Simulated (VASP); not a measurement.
Runs of VASP 6.6.1 on Rh. The structure is that of space group P6_3/mmc (No. 194), or close to it. The cells are those of the table. This isn't the form of Rh at room conditions, which is fcc.

| cell | gap on the mesh (eV) | pressure (GPa) |
| --- | --- | --- |
| a = 2.673, b = 2.673, c = 4.623 Å, angles 90.0, 90.0, 120.0°, 2 atoms | none | -12.6 |
| a = 2.795, b = 2.795, c = 4.229 Å, angles 90.0, 90.0, 120.0°, 2 atoms | none | -12.3 |
| a = 2.646, b = 2.646, c = 4.719 Å, angles 90.0, 90.0, 120.0°, 2 atoms | none | (b) |
| a = 2.701, b = 2.701, c = 4.526 Å, angles 90.0, 90.0, 120.0°, 2 atoms | none | (a) |
| a = 2.731, b = 2.731, c = 4.428 Å, angles 90.0, 90.0, 120.0°, 2 atoms | none | -13.8 |

Alike in all rows: task single point; level PBEsol; potentials or basis VASP PAW PBE potentials, release 64 (Rh_pv); no spin polarisation; k mesh 13 × 13 × 7; cutoff (eV) 500; smearing gaussian 0.1 eV.

Problem. Estimate the missing entries.

Solution. (a) -13.5; (b) -11.3.

Caveats: the PAW data sets were made with another functional, which shifts forces and pressure a little; the stress differs along the axes, from -23 to -7 GPa (at least some runs); the stress differs along the axes, from -17 to -3 GPa (at least some runs); the stress differs along the axes, from -27 to -3 GPa (at least some runs); the stress differs along the axes, from -19 to -11 GPa (at least some runs); the cell stands under tension (at least some runs).

A k mesh can miss the band edges, and the runs leave out spin-orbit coupling on Rh.

A gap of «none» marks levels without a gap at the run's occupations.

Time and hardware: 5 timed runs behind this (PBEsol single point; inputs of 2 atoms) needed 15 to 44 s of wall time each (median 40 s), on one MPI rank of Intel Xeon 8481C. Launch command: `mpirun -np 1 vasp_std > vasp.out`. The hosts were shared with other jobs.
